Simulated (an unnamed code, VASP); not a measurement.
LuH2 in VASP and in the unnamed code

File INCAR:

```
  ALGO = Normal
  EDIFF = 1E-6
  ENCUT = 520
  GGA = PS
  ISIF = 2
  ISMEAR = -1
  LASPH = True
  LCHARG = False
  LREAL = False
  LWAVE = False
  NBANDS = 20
  NELM = 60
  PREC = Accurate
  SIGMA = 0.05
```

File KPOINTS:

```
k-points
0
Gamma
  9 9 9
```

POSCAR

```
LuH2
1.0
    0.0000000000      2.5165000000      2.5165000000
    2.5165000000      0.0000000000      2.5165000000
    2.5165000000      2.5165000000      0.0000000000
Lu H
1 2
Direct
   -0.0095860000     -0.0058400000      0.0158420000
    0.7538000000      0.7340790000      0.7701110000
    0.2336150000      0.2646430000      0.2484990000
```

The input input.yaml:

```yaml
crystal:
  lattice:
    - [0.0, 2.5165, 2.5165]
    - [2.5165, 0.0, 2.5165]
    - [2.5165, 2.5165, 0.0]
  atoms:
    - { symbol: Lu, position: [-0.009586, -0.00584, 0.015842] }
    - { symbol: H, position: [0.7538, 0.734079, 0.770111] }
    - { symbol: H, position: [0.233615, 0.264643, 0.248499] }
hamiltonian:
  xc: pbesol
  pseudopotentials: { kind: paw }
kpoints:
  mp_grid: { grid: [9, 9, 9] }
scf:
  occupations: { method: fermi_dirac, width: 0.05 }
output:
  forces: true
  stress: true
  eigenvalues: true
```

Change from the starting cell: atoms moved at random, drawn with an rms of 0.05 Å.

Alike in both runs: task single point; functional PBEsol; k mesh 9 × 9 × 9; occupations fermi-dirac, width 0.05 eV; no spin polarisation.

|  | VASP | unnamed code |
| --- | --- | --- |
| version | VASP 6.6.1 | unnamed code |
| potentials or method | VASP PAW PBE potentials, release 64 (Lu, H) | unnamed-code PAW |
| plane-wave cutoff (eV) | 520 | 420 |
| valence electrons in the cell | 27 | 27 |

The unnamed code gave:

* gap on the k mesh at the Fermi level (eV): none
* pressure (GPa): -3.9
* traceless stress, the component that is largest in VASP (GPa): 1.68
* rms of the force components (eV/Å): 0.143

**Question.** Which values does VASP return?

**Answer.** gap on the k mesh at the Fermi level (eV): none; pressure (GPa): -3.7; traceless stress, the component that is largest in VASP (GPa): 1.71; rms of the force components (eV/Å): 0.144.

VASP's potentials were made for PBE, not for PBEsol. Atom by atom the forces differ by 0.001 eV/Å (rms over components). A gap of «none» marks a metal or a gap that the smearing closes.

Spin-orbit coupling is off throughout.

How long it took:

- unnamed code: 9 s of wall time on 2 threads of an Arm Neoverse V2, started by `dft run input.yaml --threads 2 --pin off --max-ram 5632MiB --backend cpu --events-out ev --progress --plain --runs-dir out`.

Each run was timed once on a host shared with other jobs, which can slow it. A run may also have computed things that aren't shown. The unnamed code was a development build.
